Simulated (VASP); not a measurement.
Set up this calculation in VASP 6.6.1, as the native input.

```
Task                   : electric field gradients
Functional             : r2SCAN
Potentials or basis    : VASP PAW PBE potentials, release 64 (H, O)
Cutoff                 : 520 eV
k mesh                 : 8 × 8 × 4
Occupations            : fermi-dirac, width 0.05 eV
Spin                   : no spin polarisation
Dipole correction      : no
Further INCAR settings : LREAL = Auto; ALGO = Normal; EDIFF = 1e-08; NBANDS = 42
```

Crystal: HO.

```
H O
1.0
     4.06000    0.00000    0.00000
     0.00000    4.06000    0.00000
     0.00000    0.00000    8.00000
H O
8 8
Direct
  0.93145 0.30903 0.13131
  0.19097 0.43145 0.38131
  0.06855 0.69097 0.63131
  0.80903 0.56855 0.88131
  0.43145 0.19097 0.61869
  0.69097 0.06855 0.36869
  0.56855 0.80903 0.11869
  0.30903 0.93145 0.86869
  0.05302 0.18909 0.22237
  0.31091 0.55302 0.47237
  0.94698 0.81091 0.72237
  0.68909 0.44698 0.97237
  0.55302 0.31091 0.52763
  0.81091 0.94698 0.27763
  0.44698 0.68909 0.02763
  0.18909 0.05302 0.77763
```

These files were run (other wordings do the same):

POSCAR

```
HO
1.0
    4.0600000000      0.0000000000      0.0000000000
    0.0000000000      4.0600000000      0.0000000000
    0.0000000000      0.0000000000      8.0000000000
H O
8 8
Direct
    0.9314547017      0.3090286492      0.1313115173
    0.1909713508      0.4314547017      0.3813115173
    0.0685452983      0.6909713508      0.6313115173
    0.8090286492      0.5685452983      0.8813115173
    0.4314547017      0.1909713508      0.6186884827
    0.6909713508      0.0685452983      0.3686884827
    0.5685452983      0.8090286492      0.1186884827
    0.3090286492      0.9314547017      0.8686884827
    0.0530220191      0.1890944851      0.2223702164
    0.3109055149      0.5530220191      0.4723702164
    0.9469779809      0.8109055149      0.7223702164
    0.6890944851      0.4469779809      0.9723702164
    0.5530220191      0.3109055149      0.5276297836
    0.8109055149      0.9469779809      0.2776297836
    0.4469779809      0.6890944851      0.0276297836
    0.1890944851      0.0530220191      0.7776297836
```

INCAR.step1

```
SYSTEM = HO
PREC = Accurate
ENCUT = 520
ISMEAR = -1
SIGMA = 0.05
LREAL = Auto
LASPH = .True.
NELM = 100
NBANDS = 42
GGA = PE
ALGO = Normal
EDIFF = 1E-4
LWAVE = .True.
LCHARG = .False.
```

INCAR.step2

```
SYSTEM = HO
PREC = Accurate
ENCUT = 520
EDIFF = 1E-8
ISMEAR = -1
SIGMA = 0.05
LREAL = Auto
LASPH = .True.
NELM = 100
ALGO = Normal
ISIF = 2
LWAVE = .False.
LCHARG = .False.
METAGGA = R2SCAN
LMIXTAU = .True.
LEFG = .True.
NBANDS = 42
ISTART = 1
```

KPOINTS

```
regular mesh
0
Gamma
  8 8 4
  0 0 0
```

Potentials or basis: VASP PAW PBE potentials, release 64 (H, O).

The run is started by

```console
$ cat potpaw_PBE.64/H/POTCAR potpaw_PBE.64/O/POTCAR > POTCAR
$ cp INCAR.step1 INCAR
$ mpirun -np 1 vasp_std > vasp.out
$ cp INCAR.step2 INCAR
$ mpirun -np 1 vasp_std > vasp.out
```

It gave:

```
Pressure               : -2.8 GPa
Largest force          : 0.296 eV/Å
Band gap on the k mesh : 5.26 eV, direct
```

Caveat: without QUAD_EFG the Cq values of the log hold for a quadrupole moment of 1 mb, not for the nuclei; the PAW data sets were made with another functional, which shifts forces and pressure a little.

It took 7.2 min on 1 thread of Intel(R) Xeon(R) 6975P-C (Granite Rapids), on a shared host, peak memory 0.31 GiB.
